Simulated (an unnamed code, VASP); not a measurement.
## One calculation of BaMnF2, two programs

INCAR

```
PREC = Accurate ; ENCUT = 600
EDIFF = 1E-7 ; ISMEAR = 0
SIGMA = 0.1 ; LREAL = F
LASPH = T ; NELM = 150
ALGO = Normal ; ISIF = 3
LWAVE = F ; LCHARG = F
ISPIN = 2 ; MAGMOM = 0 4 0 0
LORBIT = 11 ; LMAXMIX = 4
GGA = PE ; IBRION = 2
NSW = 90 ; EDIFFG = -0.04
```

Contents of KPOINTS:

```
regular mesh
0
Gamma
  6 6 4
```

POSCAR

```
BaMnF2
1.0
    2.8554036900      0.0000000000      0.0000000000
   -1.4277018500      2.4728521400      0.0000000000
    0.0000000000      0.0000000000      6.1984174800
Ba Mn F
1 1 2
Direct
    0.0000000000      0.0000000000      0.7208301400
    0.6666666700      0.3333333300      0.1617344300
    0.0000000000      0.0000000000      0.3352478500
    0.3333333300      0.6666666700      0.0000000000
```

Input for the unnamed code:

```yaml
crystal:
  lattice:
    - [2.85540369, 0.0, 0.0]
    - [-1.42770185, 2.47285214, 0.0]
    - [0.0, 0.0, 6.19841748]
  atoms:
    - { symbol: Ba, position: [0.0, 0.0, 0.72083014] }
    - { symbol: Mn, position: [0.66666667, 0.33333333, 0.16173443], spin: 4.0 }
    - { symbol: F, position: [0.0, 0.0, 0.33524785] }
    - { symbol: F, position: [0.33333333, 0.66666667, 0.0] }
basis:
  ecutwfc: 420
kpoints:
  mp_grid: { grid: [6, 6, 4] }
hamiltonian:
  xc: pbe
scf:
  occupations: { method: gaussian, width: 0.1 }
  lower_state_search: "off"
output:
  forces: true
  stress: true
  eigenvalues: true
  populations: true
magnetization:
  spin_polarized: true
relax:
  adjacent_minimum: "off"
  f_tol: 0.04
  max_steps: 70
  cell: { stress_tol: 0.4 }
```

Alike in both runs: task relaxation of cell and atoms; functional PBE; k mesh 6 × 6 × 4; occupations gaussian, width 0.1 eV; collinear spin.

|  | VASP | unnamed code |
| --- | --- | --- |
| version | VASP 6.6.1 | unnamed code |
| potentials or method | VASP PAW PBE potentials, release 64 (Ba_sv, Mn_pv, F), cutoff 600 eV | scalar-relativistic, plane waves, PAW |
| valence electrons in the cell | 37 | 39 |

|  | VASP | unnamed code | unnamed code less VASP |
| --- | --- | --- | --- |
| net moment per atom (μB) | 0.93 | 1.25 | +0.319 |
| size of the moment on the site where the two differ most (μB) | 0.25 | 0.00 | -0.244 |
| relaxed volume (Å³/atom) | 19.09 | 24.14 | +5.048 |
| relaxed cell length with the largest relative difference (Å) | 3.688 | 4.475 | +0.7873 |

The net moments are unlike, so the other rows may belong to different states. Site moments also hang on the region over which each program counts them. VASP's potentials hold 37 valence electrons a cell and the unnamed code's 39, so a difference there can come from the potentials and not from the codes.

The k mesh is coarse, so the values compare programs but aren't converged. Spin-orbit coupling is off throughout. Noted on VASP's run: the volume moved by over 15 %.

Cost of the runs:

|  | unnamed code | VASP |
| --- | --- | --- |
| wall time | 16 min | not given |
| run on | 1 thread | 1 core |
| processor | Arm Neoverse N1 | Intel Xeon 6975P-C (Granite Rapids) |
| launch command | `dft run input.yaml --threads 1 --pin off --max-ram 2560MiB --backend cpu --events-out ev --progress --plain --runs-dir out` | `mpirun -np 1 vasp_std > vasp.out` |

Each time is that of a single run on a shared host, so it is rough. The unnamed code's time covers its whole relaxation, of 37 steps. The unnamed code was a development build. These times show the scale of the cost.
